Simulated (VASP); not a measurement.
# Sn (Fd-3m) in VASP: notebook, part 2 of 2

VASP 6.6.1. Earlier steps stand in the parts before.

## Step 3: Single point, r2SCAN (34.00 Å³/atom)

This run uses another cell than the first one, of 34.00 Å³/atom.

Contents of POSCAR:

```
Sn
1.0
    0.0000000000      3.2396694088      3.2396694088
    3.2396694088      0.0000000000      3.2396694088
    3.2396694088      3.2396694088      0.0000000000
Sn
2
Direct
    0.5000000000      0.5000000000      0.5000000000
    0.7500000000      0.7500000000      0.7500000000
```

Contents of INCAR.step1:

```
SYSTEM = Sn
  PREC = Accurate
  ENCUT = 520
  ISMEAR = -1
  SIGMA = 0.1
  LREAL = .False.
  LASPH = .True.
  NELM = 100
  NBANDS = 21
  GGA = PE
  ALGO = Normal
  EDIFF = 1E-4
  LWAVE = .True.
  LCHARG = .False.
```

Contents of INCAR.step2:

```
SYSTEM = Sn
  PREC = Accurate
  ENCUT = 520
  EDIFF = 1E-7
  ISMEAR = -1
  SIGMA = 0.1
  LREAL = .False.
  LASPH = .True.
  NELM = 100
  ALGO = Normal
  ISIF = 2
  LWAVE = .False.
  LCHARG = .True.
  METAGGA = R2SCAN
  LMIXTAU = .True.
  LELF = .True.
  LVHAR = .True.
  NBANDS = 21
  ISTART = 1
```

Contents of KPOINTS:

```
Automatic mesh
0
Gamma
  14 14 14
  0 0 0
```

Potentials or basis: VASP PAW PBE potentials, release 64 (Sn_d).

The run is started by

```bash
$ cat potpaw_PBE.64/Sn_d/POTCAR > POTCAR
$ cp INCAR.step1 INCAR
$ mpirun -np 1 vasp_std > vasp.out
$ cp INCAR.step2 INCAR
$ mpirun -np 1 vasp_std > vasp.out
```

OUTCAR:

```text
SYSTEM = Sn
   PREC = Accurate
   ENCUT = 520
   EDIFF = 1E-7
   ISMEAR = -1
   LREAL = .False.
   LASPH = .True.
   NELM = 100
   ISIF = 2
   METAGGA = R2SCAN
   ISTART = 1

 ion  position               nearest neighbor table
   1  0.500  0.500  0.500-   2 2.81   2 2.81   2 2.81   2 2.81
   2  0.750  0.750  0.750-   1 2.81   1 2.81   1 2.81   1 2.81

  LATTYP: Found a face centered cubic cell.
 ALAT       =     6.4793388176

  Lattice vectors:

 A1 = (   0.0000000000,   3.2396694088,   3.2396694088)
 A2 = (   3.2396694088,   0.0000000000,   3.2396694088)
 A3 = (   3.2396694088,   3.2396694088,   0.0000000000)

Analysis of symmetry for initial positions (statically):
=====================================================================
 Subroutine PRICEL returns:
 Original cell was already a primitive cell.

 Routine SETGRP: Setting up the symmetry group for a
 face centered cubic supercell.

 Subroutine GETGRP returns: Found 48 space group operations
 (whereof 24 operations were pure point group operations)
 out of a pool of 48 trial point group operations.

The static configuration has the point symmetry T_d .
 The point group associated with its full space group is O_h .

Analysis of symmetry for dynamics (positions and initial velocities):
=====================================================================
 Subroutine PRICEL returns:
 Original cell was already a primitive cell.

 Routine SETGRP: Setting up the symmetry group for a
 face centered cubic supercell.

 Subroutine GETGRP returns: Found 48 space group operations
 (whereof 24 operations were pure point group operations)
 out of a pool of 48 trial point group operations.

The dynamic configuration has the point symmetry T_d .
[... 105 lines left out ...]
   NFREE  =      0    steps in history (QN), initial steepest desc. (CG)
   ISIF   =      2    stress and relaxation
   ISYM   =      2    0-nonsym 1-usesym 2-fastsym
   POTIM  = 0.5000    time-step for ionic-motion
   TEBEG  =    0.0;   TEEND  =   0.0 temperature during run
   PSTRESS=    0.0 pullay stress
   NELECT =      28.0000    total number of electrons
   NUPDOWN=      -1.0000    fix difference up-down
   EMIN   =  10.00;   EMAX   =-10.00  energy-range for DOS
   EFERMI =   0.00;   METHOD = LEGACY
   ISMEAR =    -1;   SIGMA  =   0.10  broadening in eV -4-tet -1-fermi 0-gaus
   EFERMI_NEDOS =   21; number of points for ismear=-14 and -15
   IALGO  =     38    algorithm
   IMIX   =      4    mixing-type and parameters
     AMIX     =   0.40;   BMIX     =  1.00
     AMIX_MAG =   1.60;   BMIX_MAG =  1.00
  volume/ion in A,a.u.               =      34.00       229.46
  Fermi-wavevector in a.u.,A,eV,Ry     =   1.217915  2.301525 20.181737  1.483316
  Thomas-Fermi vector in A             =   2.353219
   LORBIT       =      0    0 simple, 1 ext, 2 COOP (PROOUT), +10 PAW based schemes
   METAGGA = R2SCAN    functional components
   LHFCALC =     F    Hartree Fock is set to
   AEXX    =    0.0000 exact exchange contribution
   IVDW    =     0    specifies the selected vdW correction
   LEPSILON=     F    determine dielectric tensor
   LRPA    =     F    only Hartree local field effects (RPA)
 non-spin polarized calculation
  energy-cutoff  :      520.00
  volume of cell :       68.00
 maximum number of plane-waves:      1853
 NGX is ok and might be reduce to    36

 number of electron      28.0000005 magnetization

 Free energy of the ion-electron system (eV)
  ---------------------------------------------------
  ext. energy  EPLUGINS =         0.00000000
  ---------------------------------------------------
  free energy    TOTEN  =       -49.48049059 eV

  energy without entropy =      -49.47808945  energy(sigma->0) =      -49.47929002

 E-fermi :   5.7072     XC(G=0):  -9.6156

 val. band max:        5.6349846980   @ k =   0.0000   0.0000   0.0000
 cond. band min:       5.7820526316   @ k =   0.5000   0.0000   0.0000
 fundamental gap:      0.1470679336
 Fermi energy:         5.7072413667

 k-point     1 :       0.0000    0.0000    0.0000
  band No.  band energies     occupation
      1     -16.7844      2.00000
      2     -16.7844      2.00000
      3     -16.7844      2.00000
      4     -16.7170      2.00000
      5     -16.7170      2.00000
      6     -16.3889      2.00000
[... 565 lines left out ...]
     20      13.4063      0.00000
     21      13.9832      0.00000

 [... further k-points ...]
[... 5 lines left out ...]
  --------------------------------------------------------------------------------------
  -------------------------------------------------------------------------------------
  Total        0.8011526      0.8011526      0.8011526      0.0000000      0.0000000     -0.0000000
  in kB       18.8752961     18.8752961     18.8752961      0.0000000      0.0000000     -0.0000000
  external PRESSURE =      18.8752961 kB  Pullay stress =       0.0000000 kB

 VOLUME and BASIS-vectors are now :
 -----------------------------------------------------------------------------
  energy-cutoff  :      520.00
  volume of cell :       68.00
      direct lattice vectors                 reciprocal lattice vectors
     0.000000000  3.239669409  3.239669409    -0.154336735  0.154336735  0.154336735
     3.239669409  0.000000000  3.239669409     0.154336735 -0.154336735  0.154336735
     3.239669409  3.239669409  0.000000000     0.154336735  0.154336735 -0.154336735

 POSITION                                       TOTAL-FORCE (eV/Angst)
 -----------------------------------------------------------------------------------
      3.23967      3.23967      3.23967        -0.000000     -0.000000     -0.000000
      4.85950      4.85950      4.85950         0.000000      0.000000      0.000000
 -----------------------------------------------------------------------------------
    total drift:                                0.000000      0.000000      0.000000

  FREE ENERGIE OF THE ION-ELECTRON SYSTEM (eV)
  ---------------------------------------------------
  free  energy   TOTEN  =       -49.4804905915 eV

  energy  without entropy=      -49.4780894460  energy(sigma->0) =      -49.47929002
```

OSZICAR.step1:

```text
N       E                     dE             d eps       ncg     rms          rms(c)
DAV:   1     0.230434540238E+03    0.23043E+03   -0.14914E+04  4454   0.195E+03
DAV:   2     0.177398673563E+02   -0.21269E+03   -0.20809E+03  4398   0.451E+02
DAV:   3    -0.688943271516E+01   -0.24629E+02   -0.24499E+02  5088   0.141E+02
DAV:   4    -0.767357137145E+01   -0.78414E+00   -0.78387E+00  4988   0.285E+01
DAV:   5    -0.770046682112E+01   -0.26895E-01   -0.26895E-01  6328   0.512E+00    0.325E+00
DAV:   6    -0.765688624447E+01    0.43581E-01   -0.28575E-02  5954   0.203E+00    0.190E+00
DAV:   7    -0.763629160022E+01    0.20595E-01   -0.45266E-02  4753   0.218E+00    0.162E-01
DAV:   8    -0.763813139474E+01   -0.18398E-02   -0.57848E-03  4978   0.832E-01    0.507E-02
DAV:   9    -0.763851046365E+01   -0.37907E-03   -0.47135E-04  3926   0.149E-01    0.118E-02
DAV:  10    -0.763853013968E+01   -0.19676E-04   -0.40750E-05  4050   0.539E-02
   1 F= -.76385301E+01 E0= -.76364398E+01  d E =-.418068E-02
```

Run time: 6 min. Hardware: 1 thread of Intel Xeon Platinum 8488C (Sapphire Rapids), shared host; peak memory 0.29 GiB.

Results:

| Item | Value |
| --- | --- |
| Free energy | -49.4805 eV |
| Pressure | 1.9 GPa |
| Band gap on the k mesh | zero (filled and empty bands touch) |

Caveat: the PAW data sets were made with another functional, which shifts forces and pressure a little; spin-orbit coupling is left out, which moves the levels of the heavy elements.

## Step 4: Single point, r2SCAN

This run uses another cell than the first one, of 35.42 Å³/atom.

Contents of POSCAR:

```
Sn
1.0
    0.0000000000      3.2840539572      3.2840539572
    3.2840539572      0.0000000000      3.2840539572
    3.2840539572      3.2840539572      0.0000000000
Sn
2
Direct
    0.5000000000      0.5000000000      0.5000000000
    0.7500000000      0.7500000000      0.7500000000
```

Contents of INCAR.step1:

```
ALGO = Normal
EDIFF = 1E-4
ENCUT = 520
GGA = PE
ISMEAR = -1
LASPH = T
LCHARG = F
LREAL = F
LWAVE = T
NBANDS = 21
NELM = 60
PREC = Accurate
SIGMA = 0.1
```

Contents of INCAR.step2:

```
ALGO = Normal
EDIFF = 1E-6
ENCUT = 520
ISIF = 2
ISMEAR = -1
ISTART = 1
LASPH = T
LCHARG = T
LELF = T
LMIXTAU = T
LREAL = F
LVHAR = T
LWAVE = F
METAGGA = R2SCAN
NBANDS = 21
NELM = 60
PREC = Accurate
SIGMA = 0.1
```

Contents of KPOINTS:

```
k-points
0
Gamma
  14 14 14
```

The run is started by

```bash
$ cat potpaw_PBE.64/Sn_d/POTCAR > POTCAR
$ cp INCAR.step1 INCAR
$ mpirun -np 1 vasp_std > vasp.out
$ cp INCAR.step2 INCAR
$ mpirun -np 1 vasp_std > vasp.out
```

Wall time 4.7 min (1 thread of Intel Xeon Platinum 8488C (Sapphire Rapids), shared host); peak memory 0.29 GiB.

Results (log left out):

| Item | Value |
| --- | --- |
| Free energy | -49.4973 eV |
| Pressure | -0.1 GPa |
| Band gap on the k mesh | zero (filled and empty bands touch) |

Levels at points of the mesh, in eV from the Fermi level:
| k point | band 10 | band 11 | band 12 | band 13 | band 14 | band 15 | band 16 | band 17 | band 18 | band 19 |
| --- | --- | --- | --- | --- | --- | --- | --- | --- | --- | --- |
| (0.00, 0.00, 0.00) | -22.01 | -10.93 | -0.67 | -0.04 | -0.04 | -0.04 | 2.18 | 2.18 | 2.18 | 5.32 |
| (0.50, 0.00, 0.00) | -21.97 | -9.29 | -6.50 | -1.26 | -1.26 | 0.02 | 3.31 | 3.31 | 5.92 | 8.71 |
| (0.50, 0.50, 0.00) | -21.95 | -7.78 | -7.78 | -2.60 | -2.60 | 0.91 | 0.91 | 7.88 | 7.88 | 9.53 |

Caveat: the PAW data sets were made with another functional, which shifts forces and pressure a little; spin-orbit coupling is left out, which moves the levels of the heavy elements.

## Step 5: Overview

| cell | gap on the mesh (eV) | pressure (GPa) |
| --- | --- | --- |
| a = 4.517 Å, angles 60.0°, 2 atoms | none | 4.3 |
| a = 4.582 Å, angles 60.0°, 2 atoms | none | 1.9 |
| a = 4.644 Å, angles 60.0°, 2 atoms | none | -0.1 |

Alike in all rows: task single point; level r2SCAN; potentials or basis VASP PAW PBE potentials, release 64 (Sn_d); no spin polarisation; k mesh 14 × 14 × 14; cutoff (eV) 520; smearing fermi-dirac 0.1 eV.

Caveats: the PAW data sets were made with another functional, which shifts forces and pressure a little; spin-orbit coupling is left out, which moves the levels of the heavy elements; the cell stands under pressure (at least some runs).

Absolute energies hang on the potentials; compare differences alone.

The gap in the log of VASP goes by the Fermi energy; the results here count the filled bands.